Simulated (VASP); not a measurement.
Input of a VASP 6.6.1 run:

The input POSCAR:

```
GaAs
1.0
   -0.0424962764      2.8330850953      2.8330850953
    2.8330850953     -0.0424962764      2.8330850953
    2.7905888188      2.7905888188      0.0000000000
Ga As
1 1
Direct
   -0.0019506733     -0.0019506733      0.0019506733
    0.2519506733      0.2519506733      0.2480493267
```

File INCAR.step1:

```
SYSTEM = GaAs
PREC     = Accurate       ! precision mode
ENCUT    = 520            ! plane-wave cutoff, eV
ISMEAR   = 0              ! smearing method
SIGMA    = 0.01           ! smearing width, eV
LREAL    = .False.        ! projectors in reciprocal space
LASPH    = .True.         ! aspherical terms in the spheres
NELM     = 100            ! most SCF steps
NBANDS   = 16             ! bands
GGA      = PE             ! functional
ALGO     = Normal         ! electronic algorithm
EDIFF    = 1E-4           ! SCF threshold, eV
LWAVE    = .True.         ! write WAVECAR
LCHARG   = .False.        ! write CHGCAR
```

File INCAR.step2:

```
SYSTEM = GaAs
PREC     = Accurate       ! precision mode
ENCUT    = 520            ! plane-wave cutoff, eV
EDIFF    = 1E-7           ! SCF threshold, eV
ISMEAR   = 0              ! smearing method
SIGMA    = 0.01           ! smearing width, eV
LREAL    = .False.        ! projectors in reciprocal space
LASPH    = .True.         ! aspherical terms in the spheres
NELM     = 100            ! most SCF steps
ALGO     = Normal         ! electronic algorithm
ISIF     = 2              ! what is computed and relaxed
LWAVE    = .False.        ! write WAVECAR
LCHARG   = .True.         ! write CHGCAR
METAGGA  = R2SCAN         ! meta-GGA
LMIXTAU  = .True.       
LELF     = .True.         ! ELF
LVHAR    = .True.       
NBANDS   = 16             ! bands
ISTART   = 1
```

KPOINTS

```
Automatic mesh
0
Gamma
  8 8 8
  0 0 0
```

Potentials or basis: VASP PAW PBE potentials, release 64 (Ga_d, As).

Launch:

```sh
$ cat potpaw_PBE.64/Ga_d/POTCAR potpaw_PBE.64/As/POTCAR > POTCAR
$ cp INCAR.step1 INCAR
$ mpirun -np 1 vasp_std > vasp.out
$ cp INCAR.step2 INCAR
$ mpirun -np 1 vasp_std > vasp.out
```

(1) Predict the band gap on the k mesh.

(2) Estimate the pressure.

Results:

(1) 0.80 eV, direct.

(2) 0.1 GPa.

Caveat: the cell differs from its parent crystal (shear xy strain -3.0%); the PAW data sets were made with another functional, which shifts forces and pressure a little.

The r2SCAN single point behind this (2 atoms in its input) took 2.7 min of wall time on one MPI rank of Intel Xeon 6975P-C (Granite Rapids). The host was shared, so the time is rough.
